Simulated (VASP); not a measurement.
# Zn16HSe15 (a cell with a defect) in VASP: settings compared

The runs below take Zn16HSe15 (a cell with a defect) through single point, with PBE, r2SCAN.

All numbers are computed with VASP 6.6.1; they aren't measurements. Logs are shortened: lines on timing, memory, paths and dates and some standing lists are left out, and cuts for length are marked.

**1. The cell of the first run**

The cell holds a defect, 32 atoms: a = 9.812 Å, b = 9.812 Å, c = 9.812 Å, α = 109.47°, β = 109.47°, γ = 109.47°.

**2. Single point, PBE**

INCAR

```
SYSTEM = Zn16HSe15
PREC = Accurate ; ENCUT = 400
EDIFF = 1E-6 ; ISMEAR = -1
SIGMA = 0.01 ; LREAL = Auto
LASPH = .TRUE. ; NELM = 120
ALGO = Normal ; ISIF = 2
LWAVE = .FALSE. ; LCHARG = .FALSE.
GGA = PE ; NBANDS = 164
NELECT = 282.0 ; GGA_COMPAT = .FALSE.
```

KPOINTS

```
Automatic mesh
0
Gamma
  1 1 1
  0.25 0.25 0.25
```

POSCAR

```
Zn16HSe15
1.0
   -5.6648850000      5.6648850000     -5.6648850000
    5.6648850000      5.6648850000      5.6648850000
    5.6648850000     -5.6648850000     -5.6648850000
Zn Se H
16 15 1
Direct
   -0.0126565078     -0.0082857080     -0.0117037583
    0.0028010282      0.2502692416      0.7511007449
   -0.0002400879      0.5068811583      0.5055016588
    0.0027069190      0.7486758781      0.2476414271
    0.2479300236     -0.0066668299      0.7437493977
    0.1993131259      0.2503274689      0.4966623666
    0.2458830438      0.5086219155      0.2467895637
    0.2467499343      0.7486035766      0.0035456710
    0.5207861504      0.0433557330      0.5216876633
    0.4955238857      0.2501585599      0.1998805349
    0.5046115739      0.5068675521      0.0007013706
    0.5046670087      0.7519663206      0.7494465924
    0.7428367354     -0.0066535795      0.2488477383
    0.7501715756      0.2502908977      0.0037255745
    0.7269753088      0.4558979438      0.7279330751
    0.7486183182      0.7519982250      0.5055620353
   -0.0068641485     -0.0050802067      0.2423504606
   -0.0009179652      0.2502169893      0.0000040650
   -0.0027500549      0.4978332993      0.7507343847
   -0.0049612578      0.7501045640      0.4958618419
    0.2412815307     -0.0052246221     -0.0061062664
    0.2546610494      0.2501271242      0.7523395953
    0.2486687648      0.5057015379      0.4977430999
    0.2660314470      0.7749850503      0.2668956521
    0.5023291519      0.0025104720      0.7506181419
    0.4968451288      0.5056921377      0.2495978711
    0.4950131842      0.7501000093     -0.0040849432
    0.7497246802      0.0025276097      0.5032556792
    0.7513710207      0.2501306574      0.2556192727
    0.7498658492      0.4978727575     -0.0017713669
    0.7413494910      0.7250888643      0.7422138714
    0.5646437926      0.2496238634      0.5657049237
```

Potentials or basis: VASP PAW PBE potentials, release 64 (Zn, Se, H).

Command:

```console
cat potpaw_PBE.64/Zn/POTCAR potpaw_PBE.64/Se/POTCAR potpaw_PBE.64/H/POTCAR > POTCAR
mpirun -np 1 vasp_std > vasp.out
```

OUTCAR:

```text
SYSTEM = Zn16HSe15
   PREC = Accurate
   ENCUT = 400
   EDIFF = 1E-6
   ISMEAR = -1
   LREAL = Auto
   LASPH = .TRUE.
   NELM = 120
   ISIF = 2
   GGA = PE
   NELECT = 282.0

 ion  position               nearest neighbor table
   1  0.987  0.992  0.988-  18 2.46  21 2.46  17 2.46  31 2.49
   2  0.003  0.250  0.751-  19 2.45  28 2.45  18 2.45  22 2.47
   3  1.000  0.507  0.506-  20 2.43  19 2.45  29 2.47  23 2.47
   4  0.003  0.749  0.248-  24 2.44  20 2.46  30 2.46  17 2.47
   5  0.248  0.993  0.744-  20 2.43  25 2.44  22 2.47  21 2.47
   6  0.199  0.250  0.497-  23 2.38  22 2.38  17 2.38
   7  0.246  0.509  0.247-  18 2.46  23 2.46  26 2.46  24 2.49
   8  0.247  0.749  0.004-  24 2.44  27 2.46  19 2.46  21 2.47
   9  0.521  0.043  0.522-  32 1.78  28 2.46  25 2.46  24 2.55
  10  0.496  0.250  0.200-  21 2.38  26 2.38  29 2.38
  11  0.505  0.507  0.001-  27 2.43  30 2.45  22 2.47  26 2.47
  12  0.505  0.752  0.749-  31 2.44  27 2.46  25 2.46  23 2.47
  13  0.743  0.993  0.249-  27 2.43  28 2.44  29 2.47  17 2.47
  14  0.750  0.250  0.004-  30 2.45  25 2.45  18 2.45  29 2.47
  15  0.727  0.456  0.728-  32 1.78  30 2.46  19 2.46  31 2.55
  16  0.749  0.752  0.506-  31 2.44  20 2.46  28 2.46  26 2.47
[... 13 lines left out ...]
  30  0.750  0.498  0.998-  11 2.45  14 2.45  15 2.46   4 2.46
  31  0.741  0.725  0.742-  16 2.44  12 2.44   1 2.49  15 2.55
  32  0.565  0.250  0.566-  15 1.78   9 1.78

  LATTYP: Found a body centered cubic cell.
 ALAT       =    11.3297700000

  Lattice vectors:

 A1 = (  -5.6648850000,   5.6648850000,  -5.6648850000)
 A2 = (   5.6648850000,   5.6648850000,   5.6648850000)
 A3 = (   5.6648850000,  -5.6648850000,  -5.6648850000)

Analysis of symmetry for initial positions (statically):
=====================================================================
 Subroutine PRICEL returns:
 Original cell was already a primitive cell.

 Routine SETGRP: Setting up the symmetry group for a
 body centered cubic supercell.

 Subroutine GETGRP returns: Found  1 space group operations
 (whereof  1 operations were pure point group operations)
 out of a pool of 48 trial point group operations.

The static configuration has the point symmetry C_1 .

Analysis of symmetry for dynamics (positions and initial velocities):
=====================================================================
 Subroutine PRICEL returns:
 Original cell was already a primitive cell.

 Routine SETGRP: Setting up the symmetry group for a
 body centered cubic supercell.

 Subroutine GETGRP returns: Found  1 space group operations
 (whereof  1 operations were pure point group operations)
 out of a pool of 48 trial point group operations.

The dynamic configuration has the point symmetry C_1 .

 Subroutine INISYM returns: Found  1 space group operations
 (whereof  1 operations are pure point group operations),
 and found     1 'primitive' translations

----------------------------------------------------------------------------------------

                                     Primitive cell

  volume of cell :     727.1655

  direct lattice vectors                    reciprocal lattice vectors
    -5.664885000  5.664885000 -5.664885000     0.000000000  0.088263045 -0.088263045
     5.664885000  5.664885000  5.664885000     0.088263045  0.088263045  0.000000000
     5.664885000 -5.664885000 -5.664885000     0.088263045  0.000000000 -0.088263045

  length of vectors
     9.811868639  9.811868639  9.811868639     0.124822795  0.124822795  0.124822795

  position of ions in fractional coordinates (direct lattice)
     0.987343492  0.991714292  0.988296242
     0.002801028  0.250269242  0.751100745
     0.999759912  0.506881158  0.505501659
     0.002706919  0.748675878  0.247641427
     0.247930024  0.993333170  0.743749398
     0.199313126  0.250327469  0.496662367
[... 24 lines left out ...]
     0.741349491  0.725088864  0.742213871
     0.564643793  0.249623863  0.565704924

  ion indices of the primitive-cell ions
   primitive index   ion index
                 1           1
                 2           2
                 3           3
                 4           4
                 5           5
                 6           6
[... 24 lines left out ...]
                31          31
                32          32

----------------------------------------------------------------------------------------

 KPOINTS: Automatic mesh

Automatic generation of k-mesh.
 Grid dimensions read from file:
 generate k-points for:    1    1    1

 Generating k-lattice:

  Cartesian coordinates                     Fractional coordinates (reciprocal lattice)
     0.000000000  0.088263045 -0.088263045     1.000000000  0.000000000  0.000000000
     0.088263045  0.088263045  0.000000000     0.000000000  1.000000000  0.000000000
     0.088263045  0.000000000 -0.088263045     0.000000000  0.000000000  1.000000000

  Length of vectors
     0.124822795  0.124822795  0.124822795

  Shift w.r.t. Gamma in fractional coordinates (k-lattice)
     0.250000000  0.250000000  0.250000000

 Subroutine IBZKPT returns following result:
 ===========================================

 Found      1 irreducible k-points:

 Following reciprocal coordinates:
            Coordinates               Weight
  0.250000  0.250000  0.250000      2.000000
   k-points           NKPTS =      1   k-points in BZ     NKDIM =      1   number of bands    NBANDS=    164
   number of dos      NEDOS =    301   number of ions     NIONS =     32
   total plane-waves  NPLWV = 262144
   dimension x,y,z NGX =    64 NGY =   64 NGZ =   64
   dimension x,y,z NGXF=   128 NGYF=  128 NGZF=  128
   ions per type =              16  15   1
   NGX,Y,Z   is equivalent  to a cutoff of  10.84, 10.84, 10.84 a.u.
   NGXF,Y,Z  is equivalent  to a cutoff of  21.69, 21.69, 21.69 a.u.
 SYSTEM =  Zn16HSe15
   PREC   = accura    normal or accurate (medium, high low for compatibility)
   ISTART =      0    job   : 0-new  1-cont  2-samecut
   ICHARG =      2    charge: 1-file 2-atom 10-const
   ISPIN  =      1    spin polarized calculation?
   LNONCOLLINEAR =      F non collinear calculations
   LSORBIT =      F    spin-orbit coupling
   LASPH  =      T    aspherical Exc in radial PAW
   ENCUT  =  400.0 eV  29.40 Ry    5.42 a.u.  16.00 16.00 16.00*2*pi/ulx,y,z
   NELM   =    120;   NELMIN=  2; NELMDL= -5     # of ELM steps
   EDIFF  = 0.1E-05   stopping-criterion for ELM
   LREAL  =      T    real-space projection
   EDIFFG = 0.1E-04   stopping-criterion for IOM
   NSW    =      0    number of steps for IOM
   IBRION =     -1    ionic relax: 0-MD 1-quasi-New 2-CG
   NFREE  =      0    steps in history (QN), initial steepest desc. (CG)
   ISIF   =      2    stress and relaxation
   ISYM   =      2    0-nonsym 1-usesym 2-fastsym
   POTIM  = 0.5000    time-step for ionic-motion
   TEBEG  =    0.0;   TEEND  =   0.0 temperature during run
   PSTRESS=    0.0 pullay stress
   NELECT =     282.0000    total number of electrons
   NUPDOWN=      -1.0000    fix difference up-down
   EMIN   =  10.00;   EMAX   =-10.00  energy-range for DOS
   EFERMI =   0.00;   METHOD = LEGACY
   ISMEAR =    -1;   SIGMA  =   0.01  broadening in eV -4-tet -1-fermi 0-gaus
   EFERMI_NEDOS =   21; number of points for ismear=-14 and -15
   IALGO  =     38    algorithm
   IMIX   =      4    mixing-type and parameters
     AMIX     =   0.40;   BMIX     =  1.00
     AMIX_MAG =   1.60;   BMIX_MAG =  1.00
  volume/ion in A,a.u.               =      22.72       153.35
  Fermi-wavevector in a.u.,A,eV,Ry     =   1.193842  2.256034 19.391815  1.425258
  Thomas-Fermi vector in A             =   2.329846
   LORBIT       =      0    0 simple, 1 ext, 2 COOP (PROOUT), +10 PAW based schemes
   GGA     = PE    functional components
   LHFCALC =     F    Hartree Fock is set to
   AEXX    =    0.0000 exact exchange contribution
   IVDW    =     0    specifies the selected vdW correction
   LEPSILON=     F    determine dielectric tensor
   LRPA    =     F    only Hartree local field effects (RPA)
 non-spin polarized calculation
  energy-cutoff  :      400.00
  volume of cell :      727.17
 maximum number of plane-waves:     13172
 NGX is ok and might be reduce to    64
   NGX = 31   NGY = 31   NGZ = 31

 number of electron     281.9999960 magnetization

 Free energy of the ion-electron system (eV)
  ---------------------------------------------------
  ext. energy  EPLUGINS =         0.00000000
  ---------------------------------------------------
  free energy    TOTEN  =       -95.14244029 eV

  energy without entropy =      -95.14244029  energy(sigma->0) =      -95.14244029

 E-fermi :   1.2908     XC(G=0):  -9.1395

 val. band max:        0.9983089366   @ k =   0.2500   0.2500   0.2500
 cond. band min:       3.7466320255   @ k =   0.2500   0.2500   0.2500
 fundamental gap:      2.7483230889
 Fermi energy:         1.2908407291

 k-point     1 :       0.2500    0.2500    0.2500
  band No.  band energies     occupation
      1     -11.5130      2.00000
      2     -11.4968      2.00000
      3     -11.4566      2.00000
      4     -11.3533      2.00000
      5     -11.0205      2.00000
      6     -11.0164      2.00000
[... 145 lines left out ...]
    152       5.1759      0.00000
    153       5.2272      0.00000
 [bands above 153 left out]

------------------------ aborting loop because EDIFF is reached ----------------------------------------

  FORCE on cell =-STRESS in cart. coord.  units (eV):
  Direction    XX          YY          ZZ          XY          YZ          ZX
  --------------------------------------------------------------------------------------
  -------------------------------------------------------------------------------------
  Total        0.5668828      0.5576837      3.1638672     -2.8746583      0.0176355      0.0104680
  in kB        1.2490234      1.2287548      6.9710074     -6.3337880      0.0388566      0.0230644
  external PRESSURE =       3.1495952 kB  Pullay stress =       0.0000000 kB

 VOLUME and BASIS-vectors are now :
 -----------------------------------------------------------------------------
  energy-cutoff  :      400.00
  volume of cell :      727.17
      direct lattice vectors                 reciprocal lattice vectors
    -5.664885000  5.664885000 -5.664885000     0.000000000  0.088263045 -0.088263045
     5.664885000  5.664885000  5.664885000     0.088263045  0.088263045  0.000000000
     5.664885000 -5.664885000 -5.664885000     0.088263045  0.000000000 -0.088263045

 POSITION                                       TOTAL-FORCE (eV/Angst)
 -----------------------------------------------------------------------------------
      5.62334      5.61255     -5.57382        -0.000624     -0.000916      0.005438
      5.65678     -2.82129     -2.85302         0.001286     -0.001458      0.005035
      0.07151      5.67134     -5.65571         0.005346     -0.002789     -0.001225
      5.62869      2.85364      2.82297        -0.002521     -0.004993      0.000001
      8.43588      2.81836      0.00937        -0.004610      0.001207      0.001034
      3.10253     -0.26637     -2.52454        -0.000512     -0.002319      0.007765
[... 24 lines left out ...]
      4.11244      4.10265     -4.29667         0.007508      0.003865     -0.002466
      1.42010      1.40808     -4.98921         0.004230      0.006703     -0.005142
 -----------------------------------------------------------------------------------
    total drift:                                0.016734     -0.017810      0.026634

  FREE ENERGIE OF THE ION-ELECTRON SYSTEM (eV)
  ---------------------------------------------------
  free  energy   TOTEN  =       -95.1424402927 eV

  energy  without entropy=      -95.1424402927  energy(sigma->0) =      -95.14244029
```

It took 7.2 min on 1 thread of Intel Xeon 8259CL, shared host; peak memory 0.58 GiB.

Results:

```
Free energy   : -95.1424 eV
Largest force : 0.025 eV/Å
```

Forces in eV/Å, atoms in the order of the input:
```
Zn  -0.001 -0.001  0.005
Zn   0.001 -0.001  0.005
Zn   0.005 -0.003 -0.001
Zn  -0.003 -0.005  0.000
Zn  -0.005  0.001  0.001
Zn  -0.001 -0.002  0.008
Zn   0.000  0.001  0.008
Zn  -0.007 -0.003 -0.001
Zn   0.001  0.003  0.002
Zn  -0.002  0.005  0.003
Zn  -0.002  0.005  0.000
Zn   0.002 -0.001  0.001
Zn   0.000 -0.003 -0.002
Zn  -0.002  0.000 -0.001
Zn   0.000  0.004  0.000
Zn  -0.003  0.002  0.001
Se  -0.012 -0.002  0.013
Se   0.004 -0.002  0.002
Se   0.011  0.005 -0.003
Se   0.002  0.000  0.003
Se  -0.001 -0.015  0.009
Se  -0.001  0.002 -0.025
Se   0.004  0.012  0.005
Se  -0.006 -0.008 -0.005
Se  -0.012 -0.008 -0.007
Se   0.012  0.004  0.010
Se   0.002  0.000  0.003
Se  -0.009 -0.010 -0.005
Se   0.003 -0.005 -0.018
Se   0.005  0.014 -0.004
Se   0.008  0.004 -0.002
H    0.004  0.007 -0.005
```

Caveat: the k points lie up to 0.78 Å⁻¹ apart; the cell carries a net charge on a neutralising background, which shifts energy and pressure; the cell is charged against a uniform background, so pressure and absolute levels hang on convention.

(Continued in part 2 of 2.)
